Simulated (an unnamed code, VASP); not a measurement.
# Two plane-wave programs on Be2C

```
CELL_PARAMETERS angstrom
0.00000 2.13888 2.13888
2.13888 0.00000 2.13888
2.13888 2.13888 0.00000
ATOMIC_POSITIONS crystal
C 0.00000 0.00000 0.00000
Be 0.25000 0.25000 0.25000
Be 0.75000 0.75000 0.75000
```

Change from the starting cell: hydrostatic strain -1.0%.

Alike in both runs: task single point; functional HSE06; k mesh 8 × 8 × 8; no spin polarisation.

|  | VASP | unnamed code |
| --- | --- | --- |
| version | VASP 6.6.1 | unnamed code |
| potentials or method | VASP PAW PBE potentials, release 64 (C, Be) | plane waves, PAW |
| plane-wave cutoff (eV) | 520 | 420 |
| occupations | gaussian, width 0.01 eV | fixed |
| valence electrons in the cell | 8 | 8 |

```csv
,VASP,unnamed code,unnamed code less VASP
gap on the k mesh at the Fermi level (eV),1.92,1.93,+0.013
pressure (GPa),4.6,4.4,-0.28
```

The unnamed code's warnings: stress exchange threshold loose, stress scf threshold loose.

Cost of the runs:

|  | VASP | unnamed code |
| --- | --- | --- |
| wall time | not given | 14 s |
| run on | 1 core | 4 threads |
| processor | virtual AMD Turin | Arm Neoverse V1 |
| launch command | `mpirun -np 1 vasp_std > vasp.out` | `dft run input.yaml --threads 4 --pin off --max-ram 4608MiB --backend cpu --events-out ev --progress --plain --runs-dir out` |

Each run was timed once on a shared host, so it is rough. A run may also have computed things that aren't shown. The unnamed code was a development build. These times show the scale of the cost.
